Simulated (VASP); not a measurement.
Wanted: the native input for a VASP 6.6.1 run.

```yaml
Task: single point
Functional: PBE
Potentials_or_basis: VASP PAW PBE potentials, release 64 (Zn, Cd, S)
Cutoff: 520 eV
k_mesh: 6 × 6 × 6
Occupations: gaussian, width 0.1 eV
Spin: no spin polarisation
Dipole_correction: no
Further_INCAR_settings: ALGO = Normal; EDIFF = 1e-06; NBANDS = 36
```

The structure of Zn2CdS3 lies in POSCAR:

```
Zn2CdS3
1.0
   -1.9412111000      1.9412111000      8.2358611800
    1.9412111000     -1.9412111000      8.2358611800
    1.9412111000      1.9412111000     -8.2358611800
Zn Cd S
2 1 3
Direct
    0.4166666700      0.9166666700      0.5000000000
    0.0833333300      0.5833333300      0.5000000000
    0.7500000000      0.2500000000      0.5000000000
    0.6666666700      0.6666666700      0.0000000000
    0.3333333300      0.3333333300      0.0000000000
    0.0000000000      0.0000000000      0.0000000000
```

The input as run:

INCAR

```
PREC = Accurate ; ENCUT = 520
EDIFF = 1E-6 ; ISMEAR = 0
SIGMA = 0.1 ; LREAL = F
LASPH = T ; NELM = 60
ALGO = Normal ; ISIF = 2
LWAVE = F ; LCHARG = F
GGA = PE ; NBANDS = 36
```

KPOINTS

```
regular mesh
0
Gamma
  6 6 6
```

Potentials or basis: VASP PAW PBE potentials, release 64 (Zn, Cd, S).

The run is started by

```bash
$ cat potpaw_PBE.64/Zn/POTCAR potpaw_PBE.64/Cd/POTCAR potpaw_PBE.64/S/POTCAR > POTCAR
$ mpirun -np 1 vasp_std > vasp.out
```

Results of the run:

- Pressure: 6.1 GPa
- Largest force: 1.972 eV/Å
- Band gap on the k mesh: 1.75 eV

Caveat: the cell stands under pressure; forces of over 1 eV/Å act on the atoms, so gaps and moduli don't describe the material at rest.

Wall time 8.7 min on 1 thread of Intel(R) Xeon(R) Platinum 8559C (Emerald Rapids), with other jobs on the host, peak memory 0.69 GiB.
